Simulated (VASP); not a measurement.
Input of a VASP 6.6.1 run:

POSCAR

```
Ge
1.0
    0.0000000000      2.9487763418      4.9928852534
    2.5434354600      0.0000000000      4.9928852534
    2.5434354600      2.9487763418      0.0000000000
Ge
4
Direct
    0.7254760848      0.2745239152      0.7254760848
    0.2745239152      0.7254760848      0.2745239152
    0.2114043895      0.2114043895      0.7885956105
    0.7885956105      0.7885956105      0.2114043895
```

The input INCAR.step1:

```
  ALGO = Normal
  EDIFF = 1E-5
  ENCUT = 520
  GGA = PE
  ISIF = 2
  ISMEAR = -1
  KPAR = 4
  LASPH = True
  LCHARG = False
  LREAL = False
  LWAVE = True
  NBANDS = 36
  NELM = 60
  PREC = Accurate
  SIGMA = 0.05
```

The input INCAR.step2:

```
  ALGO = Normal
  EDIFF = 1E-6
  ENCUT = 520
  GGA = PE
  HFSCREEN = 0.2079
  ISIF = 2
  ISMEAR = -1
  ISTART = 1
  KPAR = 4
  LASPH = True
  LCHARG = False
  LHFCALC = True
  LREAL = False
  LWAVE = False
  NBANDS = 36
  NELM = 60
  PREC = Accurate
  PRECFOCK = Normal
  SIGMA = 0.05
```

File KPOINTS:

```
k-points
0
Gamma
  4 4 4
```

Potentials or basis: VASP PAW PBE potentials, release 64 (Ge_d).

Launch:

```bash
$ cat potpaw_PBE.64/Ge_d/POTCAR > POTCAR
$ cp INCAR.step1 INCAR
$ mpirun -np 4 vasp_std > vasp.out
$ cp INCAR.step2 INCAR
$ mpirun -np 4 vasp_std > vasp.out
```

Q: Estimate the largest force.

A: 0.004 eV/Å.

Q: Predict the pressure.

A: 0.1 GPa.

Forces on the atoms (eV/Å):
```
Ge   0.000 -0.002  0.000
Ge   0.000  0.002  0.000
Ge   0.000  0.000 -0.004
Ge   0.000  0.000  0.004
```

Caveat: the k points lie up to 0.44 Å⁻¹ apart, too coarse for converged energies and pressures of a metal; the PAW data sets were made with another functional, which shifts forces and pressure a little.

The HSE06 single point behind this (4 atoms in its input) needed 91 min (wall time) on 4 MPI ranks of Intel Xeon Platinum 8259CL (Skylake/Cascade Lake). The host was shared with other jobs.
